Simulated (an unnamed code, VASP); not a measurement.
## MgTiC4N4: VASP beside the unnamed code

```xyz
10
Lattice="5.9813 0.0000 0.0000 0.0000 5.9813 0.0000 0.0000 0.0000 5.9813" Properties=species:S:1:pos:R:3 pbc="T T T"
Mg    0.0000    0.0000    0.0000
Ti    2.9907    2.9907    2.9907
C     1.1432    1.1432    1.1432
C     1.1432    4.8382    4.8382
C     4.8382    1.1432    4.8382
C     4.8382    4.8382    1.1432
N     1.8187    1.8187    1.8187
N     1.8187    4.1627    4.1627
N     4.1627    1.8187    4.1627
N     4.1627    4.1627    1.8187
```

Alike in both runs: task single point; functional PBE; k mesh 4 × 4 × 4; occupations gaussian, width 0.1 eV; collinear spin.

|  | VASP | unnamed code |
| --- | --- | --- |
| version | VASP 6.6.1 | unnamed code |
| potentials or method | VASP PAW PBE potentials, release 64 (Mg_sv, Ti_sv, C, N) | scalar-relativistic, plane waves, PAW |
| plane-wave cutoff (eV) | 840 | 420 |
| valence electrons in the cell | 58 | 58 |

The unnamed code gave:

```
gap on the k mesh at the Fermi level (eV)                     : 0.56
least direct gap on the mesh (eV)                             : 0.84
pressure (GPa)                                                : 5.3
rms of the force components (eV/Å)                            : 0.642
net moment per atom (μB)                                      : 0.20
size of the moment on the site where the two differ most (μB) : 1.00
```

Question: Which values does VASP return?

Answer: gap on the k mesh at the Fermi level (eV): 0.56; least direct gap on the mesh (eV): 0.84; pressure (GPa): 5.7; rms of the force components (eV/Å): 0.566; net moment per atom (μB): 0.20; size of the moment on the site where the two differ most (μB): 1.30.

Site moments also hang on the region over which each program counts them. Atom by atom the forces differ by 0.183 eV/Å (rms over components). With one functional, cell and mesh, what is left measures potentials, basis and numerics.

Noted on VASP's run: the standard files for N, O and F lose accuracy on very short bonds.

Cost of the runs:

- unnamed code: 11 s of wall time on 1 thread of an Intel Xeon 6975P-C (Granite Rapids), started by `dft run input.yaml --threads 1 --pin off --max-ram 2560MiB --backend cpu --events-out ev --progress --plain --runs-dir out`.

Each run was timed once on a host shared with other jobs, which can slow it. A run may also have computed things that aren't shown. The unnamed code was a development build. These times show the scale of the cost.
